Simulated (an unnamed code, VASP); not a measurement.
This is a calculation of Yb for VASP 6.6.1.

Contents of POSCAR:

```
Yb
1.0
   -2.1224053409      2.1224053409      2.1224053409
    2.1224053409     -2.1224053409      2.1224053409
    2.1224053409      2.1224053409     -2.1224053409
Yb
1
Direct
    0.0000000000      0.0000000000      0.0000000000
```

The input INCAR.step1:

```
PREC = Accurate
ENCUT = 520
ISMEAR = -1
SIGMA = 0.05
LREAL = False
LASPH = True
NELM = 150
ISPIN = 2
MAGMOM = 1
LMAXMIX = 6
NBANDS = 22
GGA = PE
ALGO = Normal
EDIFF = 1E-4
LWAVE = True
LCHARG = False
```

INCAR.step2

```
PREC = Accurate
ENCUT = 520
EDIFF = 1E-6
ISMEAR = -1
SIGMA = 0.05
LREAL = False
LASPH = True
NELM = 150
ALGO = Normal
ISIF = 2
LWAVE = False
LCHARG = True
ISPIN = 2
MAGMOM = 1
LORBIT = 11
LMAXMIX = 6
METAGGA = R2SCAN
LMIXTAU = True
LELF = True
LVHAR = True
NBANDS = 22
ISTART = 1
```

File KPOINTS:

```
regular mesh
0
Gamma
  9 9 9
```

Potentials or basis: VASP PAW PBE potentials, release 64 (Yb).

Launch:

```bash
$ cat potpaw_PBE.64/Yb/POTCAR > POTCAR
$ cp INCAR.step1 INCAR
$ mpirun -np 1 vasp_std > vasp.out
$ cp INCAR.step2 INCAR
$ mpirun -np 1 vasp_std > vasp.out
```

Set up the same calculation for the unnamed code. Potentials there: unnamed-code PAW.

As run (the cutoff follows the program's own potentials):

Contents of input.yaml:

```yaml
crystal:
  lattice:
    - [-2.1224053409, 2.1224053409, 2.1224053409]
    - [2.1224053409, -2.1224053409, 2.1224053409]
    - [2.1224053409, 2.1224053409, -2.1224053409]
  atoms:
    - { symbol: Yb, position: [0.0, 0.0, 0.0], spin: 1.0 }
hamiltonian:
  xc: r2scan
  pseudopotentials: { kind: paw }
magnetization:
  spin_polarized: true
kpoints:
  mp_grid: { grid: [9, 9, 9] }
scf:
  occupations: { method: fermi_dirac, width: 0.05 }
output:
  forces: true
  stress: true
  eigenvalues: true
```

Potentials or basis: unnamed-code PAW.

Run with:

```console
$ dft run input.yaml --threads 2 --pin off --max-ram 5632MiB --backend cpu --events-out ev --progress --plain --runs-dir out
```

Both were run:

|  | VASP | unnamed code | unnamed code less VASP |
| --- | --- | --- | --- |
| gap on the k mesh at the Fermi level (eV) | none | none | - |
| pressure (GPa) | -1.4 | -2.2 | -0.78 |
| net moment per atom (μB) | 0.00 | 0.00 | -0.001 |

VASP's potentials were made for PBE, not for r2SCAN. A gap of «none» marks a metal or a gap that the smearing closes.

Spin-orbit coupling is off throughout. Noted on the unnamed code's run: the magnetic or orbital state may not be the lowest.

Run times:

- unnamed code: 9 s of wall time on 2 threads of an Arm Neoverse V1, started by `dft run input.yaml --threads 2 --pin off --max-ram 5632MiB --backend cpu --events-out ev --progress --plain --runs-dir out`.

Each time is that of a single run on a shared host, so it is rough. A time includes anything else that the run computed. The unnamed code was a development build.
